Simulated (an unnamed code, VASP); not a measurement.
# Ni3H2 in VASP and in the unnamed code

The input INCAR:

```
SYSTEM = Ni3H2
ALGO     = Normal         ! electronic algorithm
EDIFF    = 1E-7           ! SCF threshold, eV
EDIFFG   = -0.04          ! ionic threshold
ENCUT    = 600            ! plane-wave cutoff, eV
GGA      = PE             ! functional
IBRION   = 2              ! ionic algorithm
ISIF     = 3              ! what is computed and relaxed
ISMEAR   = 0              ! smearing method
LASPH    = .True.         ! aspherical terms in the spheres
LCHARG   = .False.        ! write CHGCAR
LREAL    = .False.        ! projectors in reciprocal space
LWAVE    = .False.        ! write WAVECAR
NELM     = 80             ! most SCF steps
NSW      = 90             ! ionic steps
PREC     = Accurate       ! precision mode
SIGMA    = 0.1            ! smearing width, eV
```

KPOINTS

```
k-points
0
Gamma
  6 6 4
  0 0 0
```

Contents of POSCAR:

```
Ni3H2
1.0
    3.1067476950      0.0000000000      0.0000000000
   -1.5533738475      2.6905224270      0.0000000000
    0.0000000000      0.0000000000      4.8335947641
Ni H
3 2
Direct
    0.0000000000      0.0000000000      0.0000000000
    0.3333333333      0.6666666667      0.6450000000
    0.6666666667      0.3333333333      0.3550000000
    0.3333333333      0.6666666667      0.2450000000
    0.6666666667      0.3333333333      0.7550000000
```

Input for the unnamed code:

```yaml
crystal:
  lattice:
    - [3.106747695, 0.0, 0.0]
    - [-1.5533738475, 2.690522427, 0.0]
    - [0.0, 0.0, 4.8335947641]
  atoms:
    - { symbol: Ni, position: [0.0, 0.0, 0.0] }
    - { symbol: Ni, position: [0.3333333333, 0.6666666667, 0.645] }
    - { symbol: Ni, position: [0.6666666667, 0.3333333333, 0.355] }
    - { symbol: H, position: [0.3333333333, 0.6666666667, 0.245] }
    - { symbol: H, position: [0.6666666667, 0.3333333333, 0.755] }
basis:
  ecutwfc: 420
kpoints:
  mp_grid: { grid: [6, 6, 4] }
hamiltonian:
  xc: pbe
scf:
  occupations: { method: gaussian, width: 0.1 }
  lower_state_search: "off"
output:
  forces: true
  stress: true
  eigenvalues: true
relax:
  adjacent_minimum: "off"
  f_tol: 0.04
  max_steps: 70
  cell: { stress_tol: 0.4 }
```

Alike in both runs: task relaxation of cell and atoms; functional PBE; k mesh 6 × 6 × 4; occupations gaussian, width 0.1 eV; no spin polarisation.

|  | VASP | unnamed code |
| --- | --- | --- |
| version | VASP 6.6.1 | unnamed code |
| potentials or method | VASP PAW PBE potentials, release 64 (Ni, H) | scalar-relativistic, plane waves, PAW |
| plane-wave cutoff (eV) | 600 | 420 |
| valence electrons in the cell | 32 | 56 |

```tsv
	VASP	unnamed code	unnamed code less VASP
gap on the k mesh at the Fermi level, each at its own relaxed structure (eV)	none	none	-
relaxed volume (Å³/atom)	7.31	7.32	+0.014
relaxed length of the cell vector where the two differ most in proportion (Å)	6.350	6.374	+0.0237
```

A gap of «none» marks a metal or a gap that the smearing closes. VASP's potentials hold 32 valence electrons a cell and the unnamed code's 56, so a difference there can come from the potentials and not from the codes.

The k mesh is coarse, so the values compare programs but aren't converged.

Run times:

- unnamed code: 56 s of wall time on 1 thread of an Intel Xeon Platinum 8259CL (Skylake/Cascade Lake), started by `dft run input.yaml --threads 1 --pin off --max-ram 2560MiB --backend cpu --events-out ev --progress --plain --runs-dir out`.

Each run was timed once on a shared host, so it is rough. The unnamed code's time covers its whole relaxation, of 14 steps. The unnamed code was a development build. These times show the scale of the cost.
